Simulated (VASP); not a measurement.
The system is NbC (Niobocarbide).

```
CELL_PARAMETERS angstrom
0.00000 2.21955 2.21955
2.21955 0.00000 2.21955
2.21955 2.21955 0.00000
ATOMIC_POSITIONS crystal
Nb 0.00000 0.00000 0.00000
C 0.50000 0.50000 0.50000
```

Base run:

* Program: VASP 6.6.1
* Functional: PBEsol
* Potentials or basis: VASP PAW PBE potentials, release 64 (Nb_sv, C)
* Cutoff: 600 eV
* k mesh: 10 × 10 × 10
* Occupations: fermi-dirac, width 0.05 eV
* Spin: no spin polarisation

Its results: pressure 1.7 GPa.

Task: The run is repeated on the same cell with these changes: functional from PBEsol to LDA; potentials or basis from VASP PAW PBE potentials, release 64 (Nb_sv, C) to VASP PAW LDA potentials, release 64 (Nb_sv, C). What comes out?

Result: Pressure -2.9 GPa.

Caveats: the PAW data sets were made with another functional, which shifts forces and pressure a little (some runs).

Wall times with 2 atoms in the input: LDA single point, 22 s on one MPI rank of Intel Xeon 6975P-C; PBEsol single point, 27 s on one MPI rank of Intel Xeon Platinum 8375C (Ice Lake). This isn't a like-for-like benchmark. The hosts were shared with other jobs.
